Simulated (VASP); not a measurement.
# Fe (Im-3m) in VASP: notebook

The runs below take Fe through single point, with LDA.

Everything below comes from runs of VASP 6.6.1. Logs are shortened: lines on timing, memory, paths and dates and some standing lists are left out, and cuts for length are marked.

### Step 1. The cell of the first run

It takes space group Im-3m (No. 229, cubic). Conventional cell: a = 2.700 Å, b = 2.700 Å, c = 2.700 Å, α = 90.00°, β = 90.00°, γ = 90.00°. Within 3.1 Å of Fe (site symmetry m-3m) lie 14 Fe at 2.34 to 2.70 Å.

### Step 2. Single point, LDA

File INCAR:

```
SYSTEM = Fe
PREC = Accurate ; ENCUT = 520
EDIFF = 1E-6 ; ISMEAR = -1
SIGMA = 0.1 ; LREAL = .False.
LASPH = .True. ; NELM = 60
ALGO = Normal ; ISIF = 2
LWAVE = .False. ; LCHARG = .False.
NBANDS = 10
```

File KPOINTS:

```
Automatic mesh
0
Gamma
  8 8 8
  0 0 0
```

File POSCAR:

```
Fe
1.0
   -1.3498227879      1.3498227879      1.3498227879
    1.3498227879     -1.3498227879      1.3498227879
    1.3498227879      1.3498227879     -1.3498227879
Fe
1
Direct
    0.0000000000      0.0000000000      0.0000000000
```

Potentials or basis: VASP PAW LDA potentials, release 64 (Fe).

On the command line:

```bash
> cat potpaw_LDA.64/Fe/POTCAR > POTCAR
> mpirun -np 1 vasp_std > vasp.out
```

OUTCAR:

```text
SYSTEM = Fe
   PREC = Accurate
   ENCUT = 520
   EDIFF = 1E-6
   ISMEAR = -1
   LREAL = .False.
   LASPH = .True.
   NELM = 60
   ISIF = 2

 ion  position               nearest neighbor table
   1  0.000  0.000  0.000-

  LATTYP: Found a body centered cubic cell.
 ALAT       =     2.6996455758

  Lattice vectors:

 A1 = (  -1.3498227879,   1.3498227879,   1.3498227879)
 A2 = (   1.3498227879,  -1.3498227879,   1.3498227879)
 A3 = (   1.3498227879,   1.3498227879,  -1.3498227879)

Analysis of symmetry for initial positions (statically):
=====================================================================
 Subroutine PRICEL returns:
 Original cell was already a primitive cell.

 Routine SETGRP: Setting up the symmetry group for a
 body centered cubic supercell.

 Subroutine GETGRP returns: Found 48 space group operations
 (whereof 48 operations were pure point group operations)
 out of a pool of 48 trial point group operations.

The static configuration has the point symmetry O_h .

Analysis of symmetry for dynamics (positions and initial velocities):
=====================================================================
 Subroutine PRICEL returns:
 Original cell was already a primitive cell.

 Routine SETGRP: Setting up the symmetry group for a
 body centered cubic supercell.

 Subroutine GETGRP returns: Found 48 space group operations
 (whereof 48 operations were pure point group operations)
 out of a pool of 48 trial point group operations.

The dynamic configuration has the point symmetry O_h .

 Subroutine INISYM returns: Found 48 space group operations
 (whereof 48 operations are pure point group operations),
 and found     1 'primitive' translations

----------------------------------------------------------------------------------------

                                     Primitive cell

  volume of cell :       9.8376

  direct lattice vectors                    reciprocal lattice vectors
    -1.349822788  1.349822788  1.349822788     0.000000000  0.370418995  0.370418995
     1.349822788 -1.349822788  1.349822788     0.370418995  0.000000000  0.370418995
     1.349822788  1.349822788 -1.349822788     0.370418995  0.370418995  0.000000000

  length of vectors
     2.337961650  2.337961650  2.337961650     0.523851566  0.523851566  0.523851566

  position of ions in fractional coordinates (direct lattice)
     0.000000000  0.000000000  0.000000000

  ion indices of the primitive-cell ions
   primitive index   ion index
                 1           1

----------------------------------------------------------------------------------------

 KPOINTS: Automatic mesh

Automatic generation of k-mesh.
 Grid dimensions read from file:
 generate k-points for:    8    8    8

 Generating k-lattice:

  Cartesian coordinates                     Fractional coordinates (reciprocal lattice)
     0.000000000  0.046302374  0.046302374     0.125000000  0.000000000  0.000000000
     0.046302374  0.000000000  0.046302374     0.000000000  0.125000000  0.000000000
     0.046302374  0.046302374  0.000000000     0.000000000  0.000000000  0.125000000

  Length of vectors
     0.065481446  0.065481446  0.065481446

  Shift w.r.t. Gamma in fractional coordinates (k-lattice)
     0.000000000  0.000000000  0.000000000

 Subroutine IBZKPT returns following result:
 ===========================================

 Found     29 irreducible k-points:

 Following reciprocal coordinates:
            Coordinates               Weight
  0.000000  0.000000  0.000000      1.000000
  0.125000  0.000000  0.000000     12.000000
  0.250000  0.000000  0.000000     12.000000
  0.375000  0.000000  0.000000     12.000000
  0.500000  0.000000  0.000000      6.000000
  0.125000  0.125000  0.000000     24.000000
[... 16 lines left out ...]
 -0.250000  0.250000  0.250000      6.000000
 -0.375000  0.375000  0.250000     24.000000
 [... further k-points ...]
   k-points           NKPTS =     29   k-points in BZ     NKDIM =     29   number of bands    NBANDS=     10
   number of dos      NEDOS =    301   number of ions     NIONS =      1
   total plane-waves  NPLWV =   5832
   dimension x,y,z NGX =    18 NGY =   18 NGZ =   18
   dimension x,y,z NGXF=    36 NGYF=   36 NGZF=   36
   ions per type =               1
   NGX,Y,Z   is equivalent  to a cutoff of  12.80, 12.80, 12.80 a.u.
   NGXF,Y,Z  is equivalent  to a cutoff of  25.60, 25.60, 25.60 a.u.
 SYSTEM =  Fe
   PREC   = accura    normal or accurate (medium, high low for compatibility)
   ISTART =      0    job   : 0-new  1-cont  2-samecut
   ICHARG =      2    charge: 1-file 2-atom 10-const
   ISPIN  =      1    spin polarized calculation?
   LNONCOLLINEAR =      F non collinear calculations
   LSORBIT =      F    spin-orbit coupling
   LASPH  =      T    aspherical Exc in radial PAW
   ENCUT  =  520.0 eV  38.22 Ry    6.18 a.u.   4.35  4.35  4.35*2*pi/ulx,y,z
   NELM   =     60;   NELMIN=  2; NELMDL= -5     # of ELM steps
   EDIFF  = 0.1E-05   stopping-criterion for ELM
   LREAL  =      F    real-space projection
   EDIFFG = 0.1E-04   stopping-criterion for IOM
   NSW    =      0    number of steps for IOM
   IBRION =     -1    ionic relax: 0-MD 1-quasi-New 2-CG
   NFREE  =      0    steps in history (QN), initial steepest desc. (CG)
   ISIF   =      2    stress and relaxation
   ISYM   =      2    0-nonsym 1-usesym 2-fastsym
   POTIM  = 0.5000    time-step for ionic-motion
   TEBEG  =    0.0;   TEEND  =   0.0 temperature during run
   PSTRESS=    0.0 pullay stress
   NELECT =       8.0000    total number of electrons
   NUPDOWN=      -1.0000    fix difference up-down
   EMIN   =  10.00;   EMAX   =-10.00  energy-range for DOS
   EFERMI =   0.00;   METHOD = LEGACY
   ISMEAR =    -1;   SIGMA  =   0.10  broadening in eV -4-tet -1-fermi 0-gaus
   EFERMI_NEDOS =   21; number of points for ismear=-14 and -15
   IALGO  =     38    algorithm
   IMIX   =      4    mixing-type and parameters
     AMIX     =   0.40;   BMIX     =  1.00
     AMIX_MAG =   1.60;   BMIX_MAG =  1.00
  volume/ion in A,a.u.               =       9.84        66.39
  Fermi-wavevector in a.u.,A,eV,Ry     =   1.528064  2.887621 31.769306  2.334978
  Thomas-Fermi vector in A             =   2.635874
   LORBIT       =      0    0 simple, 1 ext, 2 COOP (PROOUT), +10 PAW based schemes
   GGA     = CA    functional components
   LHFCALC =     F    Hartree Fock is set to
   AEXX    =    0.0000 exact exchange contribution
   IVDW    =     0    specifies the selected vdW correction
   LEPSILON=     F    determine dielectric tensor
   LRPA    =     F    only Hartree local field effects (RPA)
 non-spin polarized calculation
  energy-cutoff  :      520.00
  volume of cell :        9.84
 maximum number of plane-waves:       276
 NGX is ok and might be reduce to    18
   NGX =  9   NGY =  9   NGZ =  9

 number of electron       8.0000003 magnetization

 Free energy of the ion-electron system (eV)
  ---------------------------------------------------
  ext. energy  EPLUGINS =         0.00000000
  ---------------------------------------------------
  free energy    TOTEN  =        -9.04386175 eV

  energy without entropy =       -8.95058197  energy(sigma->0) =       -8.99722186

 E-fermi :   7.3696     XC(G=0): -14.2735

 val. band max:        7.3678031731   @ k =   0.2500   0.1250   0.1250
 cond. band min:       7.3878183792   @ k =   0.2500   0.0000   0.0000
 fundamental gap:      0.0200152061
 Fermi energy:         7.3695928208

 k-point     1 :       0.0000    0.0000    0.0000
  band No.  band energies     occupation
      1      -1.8887      2.00000
      2       5.3847      2.00000
      3       5.3847      2.00000
      4       5.3847      2.00000
      5       7.2888      1.38331
      6       7.2888      1.38331
      7      33.6924      0.00000
      8      33.6924      0.00000
      9      33.6924      0.00000
     10      39.9558      0.00000

 k-point     2 :       0.1250    0.0000    0.0000
  band No.  band energies     occupation
      1      -1.1765      2.00000
      2       5.1572      2.00000
      3       5.3367      2.00000
      4       5.8200      2.00000
      5       7.0851      1.89007
      6       7.3097      1.29102
      7      30.6498      0.00000
      8      32.7904      0.00000
      9      33.5888      0.00000
     10      38.8959      0.00000

 k-point     3 :       0.2500    0.0000    0.0000
  band No.  band energies     occupation
      1       0.6211      2.00000
      2       4.6341      2.00000
      3       5.1580      2.00000
      4       6.9596      1.96738
      5       6.9942      1.95423
      6       7.3878      0.90912
      7      25.0578      0.00000
      8      30.1254      0.00000
      9      33.4132      0.00000
     10      34.5635      0.00000

 k-point     4 :       0.3750    0.0000    0.0000
  band No.  band energies     occupation
      1       1.9200      2.00000
      2       4.1436      2.00000
      3       6.1887      1.99999
      4       7.2303      1.60199
      5       7.5083      0.39990
      6       8.2671      0.00025
      7      19.5204      0.00000
      8      27.8061      0.00000
      9      31.3005      0.00000
     10      33.2972      0.00000
[... 222 lines left out ...]
 k-point    22 :       0.2500    0.2500    0.2500
  band No.  band energies     occupation
      1       4.0741      2.00000
      2       4.0741      2.00000
      3       4.0741      2.00000
      4       7.6235      0.14637
      5       7.6235      0.14637
      6      17.4055      0.00000
      7      17.4055      0.00000
      8      17.4055      0.00000
      9      20.2436      0.00000
     10      49.0913      0.00000

 k-point    23 :      -0.2500    0.2500    0.2500
  band No.  band energies     occupation
      1       2.3695      2.00000
      2       4.6451      2.00000
      3       5.9072      2.00000
      4       5.9072      2.00000
      5       6.9033      1.98130
      6       8.7201      0.00000
      7      26.5943      0.00000
      8      26.5943      0.00000
      9      26.6257      0.00000
     10      29.4374      0.00000

 k-point    24 :      -0.3750    0.3750    0.2500
  band No.  band energies     occupation
      1       3.0485      2.00000
      2       3.7613      2.00000
      3       5.9237      2.00000
      4       6.5134      1.99962
      5       8.0238      0.00288
      6      10.7754      0.00000
      7      20.9409      0.00000
      8      24.0027      0.00000
      9      26.6786      0.00000
     10      30.4327      0.00000

 [... further k-points ...]
[... 5 lines left out ...]
  --------------------------------------------------------------------------------------
  -------------------------------------------------------------------------------------
  Total       -0.0336426     -0.0336426     -0.0336426     -0.0000000      0.0000000     -0.0000000
  in kB       -5.4791015     -5.4791015     -5.4791015     -0.0000000      0.0000000     -0.0000000
  external PRESSURE =      -5.4791015 kB  Pullay stress =       0.0000000 kB

 VOLUME and BASIS-vectors are now :
 -----------------------------------------------------------------------------
  energy-cutoff  :      520.00
  volume of cell :        9.84
      direct lattice vectors                 reciprocal lattice vectors
    -1.349822788  1.349822788  1.349822788     0.000000000  0.370418995  0.370418995
     1.349822788 -1.349822788  1.349822788     0.370418995  0.000000000  0.370418995
     1.349822788  1.349822788 -1.349822788     0.370418995  0.370418995  0.000000000

 POSITION                                       TOTAL-FORCE (eV/Angst)
 -----------------------------------------------------------------------------------
      0.00000      0.00000      0.00000         0.000000      0.000000     -0.000000
 -----------------------------------------------------------------------------------
    total drift:                                0.000000     -0.000000      0.000000

  FREE ENERGIE OF THE ION-ELECTRON SYSTEM (eV)
  ---------------------------------------------------
  free  energy   TOTEN  =        -9.0438617496 eV

  energy  without entropy=       -8.9505819714  energy(sigma->0) =       -8.99722186
```

It took 2.6 s on 1 thread of AMD EPYC 7R13 (Zen 3), shared host; peak memory 0.08 GiB.

What came out:

- Free energy: -9.0439 eV
- Pressure: -0.5 GPa
- Band gap on the k mesh: zero (band 4 reaches 8.52 eV, above the bottom of band 5 at 6.50 eV)

Caveat: the k points lie up to 0.41 Å⁻¹ apart; the run has no spin polarisation. Spin polarisation is off, so any magnetic state and its effect on volume and gap are missing.

### Step 3. Single point, LDA

File INCAR:

```
ALGO = Normal
EDIFF = 1E-6
ENCUT = 520
GGA = CA
ISIF = 2
ISMEAR = -1
LASPH = True
LCHARG = True
LELF = True
LREAL = False
LVHAR = True
LWAVE = False
NBANDS = 10
NELM = 100
PREC = Accurate
SIGMA = 0.1
```

File KPOINTS:

```
k-points
0
Gamma
  10 10 10
```

POSCAR is that of step 2.

Potentials or basis: VASP PAW LDA potentials, release 64 (Fe).

On the command line:

```bash
> cat potpaw_LDA.64/Fe/POTCAR > POTCAR
> mpirun -np 1 vasp_std > vasp.out
```

Run time: 4 s. Hardware: 1 thread of AMD EPYC 7R13 (Zen 3), shared host; peak memory 0.08 GiB.

The run converged. Its results:

```
Free energy            : -9.0277 eV
Pressure               : -0.1 GPa
Band gap on the k mesh : zero (band 4 reaches 8.51 eV, above the bottom of band 5 at 6.41 eV)
```

Levels at points of the mesh, in eV from the Fermi level:
```
           k point  band 1  band 2  band 3  band 4  band 5  band 6  band 7  band 8
(0.00, 0.00, 0.00)   -9.21   -1.95   -1.95   -1.95   -0.06   -0.06   26.37   26.37
(0.50, 0.00, 0.00)   -5.31   -3.38   -0.06    0.22    0.59    1.54    9.26   19.61
(0.50, 0.50, 0.50)   -5.13   -5.13    1.18    1.18    1.18   11.09   11.09   11.09
```

Caveat: the run has no spin polarisation. Spin polarisation is off, so any magnetic state and its effect on volume and gap are missing.

### Step 4. Single point, LDA

File INCAR:

```
ALGO = Normal
EDIFF = 1E-6
ENCUT = 520
ISIF = 2
ISMEAR = -1
LASPH = True
LCHARG = False
LREAL = False
LWAVE = False
NBANDS = 10
NELM = 100
PREC = Accurate
SIGMA = 0.1
```

File KPOINTS:

```
k-points
0
Gamma
  13 13 13
```

POSCAR is that of step 3.

On the command line:

```bash
> cat potpaw_LDA.64/Fe/POTCAR > POTCAR
> mpirun -np 1 vasp_std > vasp.out
```

It took 5.8 s on 1 thread of AMD EPYC 7R13 (Zen 3), shared host; peak memory 0.09 GiB.

The run converged. Its results:

```yaml
Free_energy: -9.0284 eV
Pressure: -0.1 GPa
Band_gap_on_the_k_mesh: zero (band 4 reaches 8.39 eV, above the bottom of band 5 at 6.12 eV)
```

Levels at points of the mesh, in eV from the Fermi level:
```
           k point  band 1  band 2  band 3  band 4  band 5  band 6  band 7  band 8
(0.00, 0.00, 0.00)   -9.23   -1.96   -1.96   -1.96   -0.06   -0.06   26.36   26.36
```

Caveat: the run has no spin polarisation. Spin polarisation is off, so any magnetic state and its effect on volume and gap are missing.

### Step 5. Single point, LDA

File INCAR:

```
SYSTEM = Fe
PREC = Accurate ; ENCUT = 520
EDIFF = 1E-7 ; ISMEAR = -1
SIGMA = 0.1 ; LREAL = .False.
LASPH = .True. ; NELM = 60
ALGO = Normal ; ISIF = 2
LWAVE = .False. ; LCHARG = .False.
NBANDS = 10
```

File KPOINTS:

```
Automatic mesh
0
Gamma
  17 17 17
  0 0 0
```

POSCAR is that of step 4.

Potentials or basis: VASP PAW LDA potentials, release 64 (Fe).

On the command line:

```bash
> cat potpaw_LDA.64/Fe/POTCAR > POTCAR
> mpirun -np 1 vasp_std > vasp.out
```

OUTCAR:

```text
SYSTEM = Fe
   PREC = Accurate
   ENCUT = 520
   EDIFF = 1E-7
   ISMEAR = -1
   LREAL = .False.
   LASPH = .True.
   NELM = 60
   ISIF = 2

 ion  position               nearest neighbor table
   1  0.000  0.000  0.000-

  LATTYP: Found a body centered cubic cell.
 ALAT       =     2.6996455758

  Lattice vectors:

 A1 = (  -1.3498227879,   1.3498227879,   1.3498227879)
 A2 = (   1.3498227879,  -1.3498227879,   1.3498227879)
 A3 = (   1.3498227879,   1.3498227879,  -1.3498227879)

[... 481 lines left out ...]
      2       4.5024      2.00000
      3       4.6649      2.00000
      4       6.8321      1.98629
      5       7.5330      0.23155
      6       8.0266      0.00188
      7      24.4147      0.00000
      8      25.5873      0.00000
      9      31.5787      0.00000
     10      34.9991      0.00000

 [... further k-points ...]
[... 5 lines left out ...]
  --------------------------------------------------------------------------------------
  -------------------------------------------------------------------------------------
  Total       -0.0081263     -0.0081263     -0.0081263     -0.0000000      0.0000000      0.0000000
  in kB       -1.3234609     -1.3234609     -1.3234609     -0.0000000      0.0000000      0.0000000
  external PRESSURE =      -1.3234609 kB  Pullay stress =       0.0000000 kB

 VOLUME and BASIS-vectors are now :
 -----------------------------------------------------------------------------
  energy-cutoff  :      520.00
  volume of cell :        9.84
      direct lattice vectors                 reciprocal lattice vectors
    -1.349822788  1.349822788  1.349822788     0.000000000  0.370418995  0.370418995
     1.349822788 -1.349822788  1.349822788     0.370418995  0.000000000  0.370418995
     1.349822788  1.349822788 -1.349822788     0.370418995  0.370418995  0.000000000

 POSITION                                       TOTAL-FORCE (eV/Angst)
 -----------------------------------------------------------------------------------
      0.00000      0.00000      0.00000         0.000000      0.000000      0.000000
 -----------------------------------------------------------------------------------
    total drift:                                0.000000     -0.000000      0.000000

  FREE ENERGIE OF THE ION-ELECTRON SYSTEM (eV)
  ---------------------------------------------------
  free  energy   TOTEN  =        -9.0280657489 eV

  energy  without entropy=       -8.9294757208  energy(sigma->0) =       -8.97877073
```

stdout:

```text
POSCAR found type information on POSCAR Fe
 POSCAR found :  1 types and       1 ions
 scaLAPACK will be used
 LDA part: xc-table for (Slater(with rela. corr.)+CA(PZ))
 , standard interpolation
 POSCAR, INCAR and KPOINTS ok, starting setup
 FFT: planning ... GRIDC
 FFT: planning ... GRID_SOFT
 FFT: planning ... GRID
 WAVECAR not read
 entering main loop
```

It took 11 s on 1 thread of AMD EPYC 7R13 (Zen 3), shared host; peak memory 0.1 GiB.

Results:

* Free energy: -9.0281 eV
* Pressure: -0.1 GPa
* Band gap on the k mesh: zero (band 4 reaches 8.43 eV, above the bottom of band 5 at 6.20 eV)

Caveat: the run has no spin polarisation. Spin polarisation is off, so any magnetic state and its effect on volume and gap are missing.

### Step 6. Single point, LDA

File INCAR:

```
PREC = Accurate ; ENCUT = 520
EDIFF = 1E-6 ; ISMEAR = -1
SIGMA = 0.1 ; LREAL = F
LASPH = T ; NELM = 80
ALGO = Normal ; ISIF = 2
LWAVE = F ; LCHARG = F
GGA = CA ; NBANDS = 10
```

File KPOINTS:

```
regular mesh
0
Gamma
  24 24 24
```

POSCAR is that of step 5.

Potentials or basis: VASP PAW LDA potentials, release 64 (Fe).

On the command line:

```bash
> cat potpaw_LDA.64/Fe/POTCAR > POTCAR
> mpirun -np 1 vasp_std > vasp.out
```

Run time: 26 s. Hardware: 1 thread of AMD EPYC 7R13 (Zen 3), shared host; peak memory 0.12 GiB.

Results (log left out):

```
Free energy            : -9.0287 eV
Pressure               : -0.2 GPa
Band gap on the k mesh : zero (band 4 reaches 8.51 eV, above the bottom of band 5 at 6.12 eV)
```

Levels at points of the mesh, in eV from the Fermi level:
| k point | band 1 | band 2 | band 3 | band 4 | band 5 | band 6 | band 7 | band 8 |
| --- | --- | --- | --- | --- | --- | --- | --- | --- |
| (0.00, 0.00, 0.00) | -9.22 | -1.96 | -1.96 | -1.96 | -0.06 | -0.06 | 26.37 | 26.37 |
| (0.50, 0.00, 0.00) | -5.31 | -3.39 | -0.07 | 0.22 | 0.58 | 1.53 | 9.26 | 19.61 |
| (0.50, 0.50, 0.50) | -5.13 | -5.13 | 1.18 | 1.18 | 1.18 | 11.08 | 11.08 | 11.08 |

Caveat: the run has no spin polarisation.

### Step 7. Overview

| k mesh | gap on the mesh (eV) | pressure (GPa) |
| --- | --- | --- |
| 8 × 8 × 8 | none | -0.5 |
| 10 × 10 × 10 | none | -0.1 |
| 13 × 13 × 13 | none | -0.1 |
| 17 × 17 × 17 | none | -0.1 |
| 24 × 24 × 24 | none | -0.2 |

Alike in all rows: task single point; level LDA; potentials or basis VASP PAW LDA potentials, release 64 (Fe); no spin polarisation; cell as given; cutoff (eV) 520; smearing fermi-dirac 0.1 eV.

Caveats: some runs use coarse meshes; the run has no spin polarisation.

Absolute energies hang on the potentials; compare differences alone.
